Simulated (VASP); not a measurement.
# LiCd12 in VASP: single point with PBE

Aim: the single point of LiCd12 with PBE.

All numbers are computed with VASP 6.6.1; they aren't measurements. Logs are shortened: lines on timing, memory, paths and dates and some standing lists are left out, and cuts for length are marked.

### Step 1. The cell of the first run

The cell holds a slab with vacuum, 13 atoms: a = 5.960 Å, b = 5.960 Å, c = 18.620 Å, α = 90.00°, β = 90.00°, γ = 60.00°.

### Step 2. Single point, PBE

Input file INCAR:

```
PREC = Accurate
ENCUT = 520
EDIFF = 1E-7
ISMEAR = 0
SIGMA = 0.05
LREAL = F
LASPH = T
NELM = 100
ALGO = Normal
ISIF = 2
LWAVE = F
LCHARG = F
GGA = PE
NBANDS = 86
```

Input file KPOINTS:

```
Automatic mesh
0
Gamma
  3 3 1
```

Input file POSCAR:

```
LiCd12
1.0
    5.9600000000      0.0000000000      0.0000000000
    2.9800000000      5.1615110000      0.0000000000
    0.0000000000      0.0000000000     18.6202800000
Cd Li
12 1
Direct
    0.0000000000      0.0000000000      0.0537048852
    0.5000000000      0.0000000000      0.0537048852
    0.0000000484      0.4999999031      0.0537048852
    0.5000000484      0.4999999031      0.0537048852
   -0.1646494464      0.3331334565      0.2171154784
    0.3313214779      0.3349050307      0.2262153416
   -0.1646532816      0.8326941471      0.2171268101
    0.3302791503      0.8354561290      0.2239822387
    0.0072412234     -0.0029297622      0.4131883087
    0.5029020895     -0.0045484743      0.3691753293
   -0.0005493337      0.5009637682      0.4190650731
    0.5029319388      0.5032834377      0.3690822050
    0.5128178587      0.2448350880      0.4918414224
```

Potentials or basis: VASP PAW PBE potentials, release 64 (Cd, Li_sv).

Launch:

```
$ cat potpaw_PBE.64/Cd/POTCAR potpaw_PBE.64/Li_sv/POTCAR > POTCAR
$ mpirun -np 1 vasp_std > vasp.out
```

OUTCAR:

```text
PREC = Accurate
   ENCUT = 520
   EDIFF = 1E-7
   ISMEAR = 0
   LREAL = F
   LASPH = T
   NELM = 100
   ISIF = 2
   GGA = PE

 ion  position               nearest neighbor table
   1  0.000  0.000  0.054-   3 2.98   4 2.98   2 2.98   2 2.98   4 2.98   3 2.98   7 3.49   5 3.50
                             8 3.60
   2  0.500  0.000  0.054-   4 2.98   3 2.98   1 2.98   1 2.98   3 2.98   4 2.98   7 3.50   8 3.61
                             6 3.65
   3  0.000  0.500  0.054-   1 2.98   2 2.98   4 2.98   4 2.98   2 2.98   1 2.98   5 3.49   7 3.49
                             6 3.64
   4  0.500  0.500  0.054-   2 2.98   1 2.98   3 2.98   3 2.98   1 2.98   2 2.98   5 3.50   8 3.61
                             6 3.65
   5  0.835  0.333  0.217-   8 2.96   6 2.97   7 2.98   7 2.98   6 3.00   8 3.00  12 3.31   3 3.49
                             1 3.50   4 3.50
   6  0.331  0.335  0.226-   5 2.97   7 2.97   8 2.98   8 2.98   7 3.00   5 3.00  10 3.19  12 3.19
                             3 3.64   4 3.65   2 3.65
   7  0.835  0.833  0.217-   8 2.96   6 2.97   5 2.98   5 2.98   6 3.00   8 3.00  10 3.31   1 3.49
                             3 3.49   2 3.50
   8  0.330  0.835  0.224-   5 2.96   7 2.96   6 2.98   6 2.98   7 3.00   5 3.00  12 3.20  10 3.20
                             1 3.60   2 3.61   4 3.61
   9  0.007  0.997  0.413-  13 2.94  11 2.98  11 2.98  12 3.06  10 3.06  10 3.12  12 3.12
  10  0.503  0.995  0.369-  13 2.74  12 2.93  12 3.03   9 3.06  11 3.10   9 3.12  11 3.15   6 3.19
                             8 3.20   7 3.31
  11  0.999  0.501  0.419-  13 2.98   9 2.98   9 2.98  12 3.10  10 3.10  10 3.15  12 3.15
  12  0.503  0.503  0.369-  13 2.74  10 2.93  10 3.03   9 3.06  11 3.10   9 3.12  11 3.15   6 3.19
                             8 3.20   5 3.31
  13  0.513  0.245  0.492-  12 2.74  10 2.74   9 2.94  11 2.98

  LATTYP: Found a hexagonal cell.
 ALAT       =     5.9599996479
 C/A-ratio  =     3.1242082383

  Lattice vectors:

 A1 = (  -2.9800000000,  -5.1615110000,   0.0000000000)
 A2 = (   5.9600000000,   0.0000000000,   0.0000000000)
 A3 = (   0.0000000000,   0.0000000000,  18.6202800000)

Analysis of symmetry for initial positions (statically):
=====================================================================
 Subroutine PRICEL returns:
 Original cell was already a primitive cell.

 Routine SETGRP: Setting up the symmetry group for a
 hexagonal supercell.

 Subroutine GETGRP returns: Found  1 space group operations
 (whereof  1 operations were pure point group operations)
 out of a pool of 24 trial point group operations.

The static configuration has the point symmetry C_1 .

Analysis of symmetry for dynamics (positions and initial velocities):
=====================================================================
 Subroutine PRICEL returns:
 Original cell was already a primitive cell.

 Routine SETGRP: Setting up the symmetry group for a
 hexagonal supercell.

 Subroutine GETGRP returns: Found  1 space group operations
 (whereof  1 operations were pure point group operations)
 out of a pool of 24 trial point group operations.

The dynamic configuration has the point symmetry C_1 .

 Subroutine INISYM returns: Found  1 space group operations
 (whereof  1 operations are pure point group operations),
 and found     1 'primitive' translations

----------------------------------------------------------------------------------------

                                     Primitive cell

  volume of cell :     572.8083

  direct lattice vectors                    reciprocal lattice vectors
     5.960000000  0.000000000  0.000000000     0.167785235 -0.096870858  0.000000000
     2.980000000  5.161511000  0.000000000     0.000000000  0.193741716  0.000000000
     0.000000000  0.000000000 18.620280000     0.000000000  0.000000000  0.053704885

  length of vectors
     5.960000000  5.959999648 18.620280000     0.193741705  0.193741716  0.053704885

  position of ions in fractional coordinates (direct lattice)
     0.000000000  0.000000000  0.053704885
     0.500000000  0.000000000  0.053704885
     0.000000048  0.499999903  0.053704885
     0.500000048  0.499999903  0.053704885
[... 27 lines left out ...]

 KPOINTS: Automatic mesh

Automatic generation of k-mesh.
 Grid dimensions read from file:
 generate k-points for:    3    3    1

 Generating k-lattice:

  Cartesian coordinates                     Fractional coordinates (reciprocal lattice)
     0.055928412 -0.032290286  0.000000000     0.333333333 -0.000000000  0.000000000
     0.000000000  0.064580572  0.000000000     0.000000000  0.333333333  0.000000000
     0.000000000  0.000000000  0.053704885     0.000000000  0.000000000  1.000000000

  Length of vectors
     0.064580568  0.064580572  0.053704885

  Shift w.r.t. Gamma in fractional coordinates (k-lattice)
     0.000000000  0.000000000  0.000000000

 Subroutine IBZKPT returns following result:
 ===========================================

 Found      5 irreducible k-points:

 Following reciprocal coordinates:
            Coordinates               Weight
  0.000000  0.000000  0.000000      1.000000
  0.333333  0.000000  0.000000      2.000000
  0.333333  0.333333  0.000000      2.000000
  0.000000  0.333333  0.000000      2.000000
 -0.333333  0.333333  0.000000      2.000000
   k-points           NKPTS =      5   k-points in BZ     NKDIM =      5   number of bands    NBANDS=     86
   number of dos      NEDOS =    301   number of ions     NIONS =     13
   total plane-waves  NPLWV = 322560
   dimension x,y,z NGX =    48 NGY =   48 NGZ =  140
   dimension x,y,z NGXF=    96 NGYF=   96 NGZF=  280
   ions per type =              12   1
   NGX,Y,Z   is equivalent  to a cutoff of  13.39, 13.39, 12.50 a.u.
   NGXF,Y,Z  is equivalent  to a cutoff of  26.78, 26.78, 25.00 a.u.
 SYSTEM =  unknown system
   PREC   = accura    normal or accurate (medium, high low for compatibility)
   ISTART =      0    job   : 0-new  1-cont  2-samecut
   ICHARG =      2    charge: 1-file 2-atom 10-const
   ISPIN  =      1    spin polarized calculation?
   LNONCOLLINEAR =      F non collinear calculations
   LSORBIT =      F    spin-orbit coupling
   LASPH  =      T    aspherical Exc in radial PAW
   ENCUT  =  520.0 eV  38.22 Ry    6.18 a.u.  11.08 11.08 34.62*2*pi/ulx,y,z
   NELM   =    100;   NELMIN=  2; NELMDL= -5     # of ELM steps
   EDIFF  = 0.1E-06   stopping-criterion for ELM
   LREAL  =      F    real-space projection
   EDIFFG = 0.1E-05   stopping-criterion for IOM
   NSW    =      0    number of steps for IOM
   IBRION =     -1    ionic relax: 0-MD 1-quasi-New 2-CG
   NFREE  =      0    steps in history (QN), initial steepest desc. (CG)
   ISIF   =      2    stress and relaxation
   ISYM   =      2    0-nonsym 1-usesym 2-fastsym
   POTIM  = 0.5000    time-step for ionic-motion
   TEBEG  =    0.0;   TEEND  =   0.0 temperature during run
   PSTRESS=    0.0 pullay stress
   NELECT =     147.0000    total number of electrons
   NUPDOWN=      -1.0000    fix difference up-down
   EMIN   =  10.00;   EMAX   =-10.00  energy-range for DOS
   EFERMI =   0.00;   METHOD = LEGACY
   ISMEAR =     0;   SIGMA  =   0.05  broadening in eV -4-tet -1-fermi 0-gaus
   EFERMI_NEDOS =   21; number of points for ismear=-14 and -15
   IALGO  =     38    algorithm
   IMIX   =      4    mixing-type and parameters
     AMIX     =   0.40;   BMIX     =  1.00
     AMIX_MAG =   1.60;   BMIX_MAG =  1.00
  volume/ion in A,a.u.               =      44.06       297.35
  Fermi-wavevector in a.u.,A,eV,Ry     =   1.040345  1.965968 14.725834  1.082318
  Thomas-Fermi vector in A             =   2.174917
   LORBIT       =      0    0 simple, 1 ext, 2 COOP (PROOUT), +10 PAW based schemes
   GGA     = PE    functional components
   LHFCALC =     F    Hartree Fock is set to
   AEXX    =    0.0000 exact exchange contribution
   IVDW    =     0    specifies the selected vdW correction
   LEPSILON=     F    determine dielectric tensor
   LRPA    =     F    only Hartree local field effects (RPA)
 non-spin polarized calculation
 Gauss-broadening in eV      SIGMA  =   0.05
  energy-cutoff  :      520.00
  volume of cell :      572.81
 maximum number of plane-waves:     15447
 NGX is ok and might be reduce to    48

 number of electron     146.9999985 magnetization

 Free energy of the ion-electron system (eV)
  ---------------------------------------------------
  ext. energy  EPLUGINS =         0.00000000
  ---------------------------------------------------
  free energy    TOTEN  =       -10.15000060 eV

  energy without entropy =      -10.14475600  energy(sigma->0) =      -10.14737830

 E-fermi :  -0.2015     XC(G=0):  -6.2379

 val. band max:       -0.4449807231   @ k =  -0.3333   0.3333   0.0000
 cond. band min:      -0.1767793325   @ k =  -0.3333   0.3333   0.0000
 fundamental gap:      0.2682013906
 Fermi energy:        -0.2014950941

 k-point     1 :       0.0000    0.0000    0.0000
  band No.  band energies     occupation
      1     -48.3923      2.00000
      2      -9.9784      2.00000
      3      -9.9704      2.00000
      4      -9.9428      2.00000
      5      -9.8417      2.00000
      6      -9.8195      2.00000
[... 429 lines left out ...]
     84       2.8518      0.00000
     85       2.9394      0.00000
 [bands above 85 left out]

------------------------ aborting loop because EDIFF is reached ----------------------------------------

  FORCE on cell =-STRESS in cart. coord.  units (eV):
  Direction    XX          YY          ZZ          XY          YZ          ZX
  --------------------------------------------------------------------------------------
  -------------------------------------------------------------------------------------
  Total       -1.5608731     -1.3287661      0.0297204      0.1975209      0.0172109     -0.0435628
  in kB       -4.3658503     -3.7166339      0.0831296      0.5524772      0.0481398     -0.1218475
  external PRESSURE =      -2.6664516 kB  Pullay stress =       0.0000000 kB

 VOLUME and BASIS-vectors are now :
 -----------------------------------------------------------------------------
  energy-cutoff  :      520.00
  volume of cell :      572.81
      direct lattice vectors                 reciprocal lattice vectors
     5.960000000  0.000000000  0.000000000     0.167785235 -0.096870858  0.000000000
     2.980000000  5.161511000  0.000000000     0.000000000  0.193741716  0.000000000
     0.000000000  0.000000000 18.620280000     0.000000000  0.000000000  0.053704885

 POSITION                                       TOTAL-FORCE (eV/Angst)
 -----------------------------------------------------------------------------------
      0.00000      0.00000      1.00000         0.016668     -0.009180      0.030596
      2.98000      0.00000      1.00000        -0.015343      0.026845     -0.042621
      1.49000      2.58075      1.00000         0.034060     -0.019189      0.046564
      4.47000      2.58075      1.00000        -0.030682      0.000254     -0.042486
      5.97143      1.71947      4.04275        -0.002554      0.002992     -0.011868
      2.97269      1.72862      4.21219         0.002757     -0.001294     -0.002783
      7.46010      4.29796      4.04296        -0.003876      0.000317     -0.011737
      4.45812      4.31222      4.17061         0.007220     -0.004423      0.012600
      3.01443      5.14639      7.69368         0.009092     -0.005504      0.000529
      5.96374      5.13803      6.87415        -0.004336      0.001027      0.001451
      7.44960      2.58573      7.80311        -0.004392      0.002676      0.013525
      4.49726      2.59770      6.87241        -0.003829      0.002163      0.000873
      3.78600      1.26372      9.15823        -0.004784      0.003316      0.005357
 -----------------------------------------------------------------------------------
    total drift:                                0.000377      0.000625     -0.001743

  FREE ENERGIE OF THE ION-ELECTRON SYSTEM (eV)
  ---------------------------------------------------
  free  energy   TOTEN  =       -10.1500006006 eV

  energy  without entropy=      -10.1447560026  energy(sigma->0) =      -10.14737830
```

It took 9.6 min on 1 thread of Intel Xeon 8481C, shared host; peak memory 0.7 GiB.

What came out:

```
Free energy            : -10.1500 eV
Largest force          : 0.061 eV/Å
Band gap on the k mesh : zero (an odd number of electrons rules out a gap without spin polarisation)
```

Forces on the atoms (eV/Å):
```
Cd   0.017 -0.009  0.031
Cd  -0.015  0.027 -0.043
Cd   0.034 -0.019  0.047
Cd  -0.031  0.000 -0.042
Cd  -0.003  0.003 -0.012
Cd   0.003 -0.001 -0.003
Cd  -0.004  0.000 -0.012
Cd   0.007 -0.004  0.013
Cd   0.009 -0.006  0.001
Cd  -0.004  0.001  0.001
Cd  -0.004  0.003  0.014
Cd  -0.004  0.002  0.001
Li  -0.005  0.003  0.005
```

Levels at points of the mesh, in eV from the Fermi level:
| k point | band 71 | band 72 | band 73 | band 74 | band 75 | band 76 | band 77 | band 78 |
| --- | --- | --- | --- | --- | --- | --- | --- | --- |
| (0.00, 0.00, 0.00) | -0.97 | -0.85 | -0.81 | -0.68 | -0.29 | 0.17 | 0.17 | 0.56 |

Caveat: the k points lie up to 0.41 Å⁻¹ apart, too coarse for converged energies and pressures of a metal; the cutoff is under 1.25 times the usual one of these potentials, so pressure, stress and relaxed cells hold a basis-set (Pulay) error; there is no dipole correction, which matters where the two faces differ.

The gap in the log of VASP goes by the Fermi energy; the results here count the filled bands.